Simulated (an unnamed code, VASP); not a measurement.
## Two plane-wave programs on Ge3N4

```
Ge N
1.0
     8.12939    0.00000    0.00000
    -4.06470    7.04026    0.00000
     0.00000    0.00000    3.11409
Ge N
6 8
Direct
  0.82909 0.23535 0.75000
  0.59375 0.82909 0.25000
  0.23535 0.40625 0.25000
  0.76465 0.59375 0.75000
  0.40625 0.17091 0.75000
  0.17091 0.76465 0.25000
  0.66667 0.33333 0.75000
  0.33333 0.66667 0.25000
  0.66953 0.97251 0.75000
  0.69702 0.66953 0.25000
  0.97251 0.30298 0.25000
  0.02749 0.69702 0.75000
  0.33047 0.02749 0.25000
  0.30298 0.33047 0.75000
```

Alike in both runs: functional PBE; k mesh 6 × 6 × 10; occupations gaussian, width 0.02 eV; no spin polarisation.

The unnamed code relaxed the structure, and its values are those at the end. VASP's run is a single point on that final structure, the one shown.

|  | VASP | unnamed code |
| --- | --- | --- |
| version | VASP 6.6.1 | unnamed code |
| potentials or method | VASP PAW PBE potentials, release 64 (Ge_d, N) | scalar-relativistic, plane waves, PAW |
| plane-wave cutoff (eV) | 600 | 420 |
| valence electrons in the cell | 124 | 124 |

|  | VASP | unnamed code | unnamed code less VASP |
| --- | --- | --- | --- |
| gap on the k mesh at the Fermi level (eV) | 1.83 | 1.82 | -0.010 |
| least direct gap on the mesh (eV) | 1.83 | 1.82 | -0.010 |
| pressure (GPa) | -0.6 | 0.0 | +0.61 |
| rms of the force components (eV/Å) | 0.003 | 0.000 | -0.0033 |

The functional is the same, so the differences come from potentials, cutoffs and numerics.

Run times:

- unnamed code: 156 s of wall time on 4 threads of an Intel Xeon Platinum 8259CL (Skylake/Cascade Lake), started by `dft run input.yaml --threads 4 --pin off --max-ram 10240MiB --backend cpu --events-out ev --progress --plain --runs-dir out`.

Each time is that of a single run on a host shared with other jobs, which can slow it. The unnamed code's time covers its whole relaxation, of 8 steps. The unnamed code was a development build.
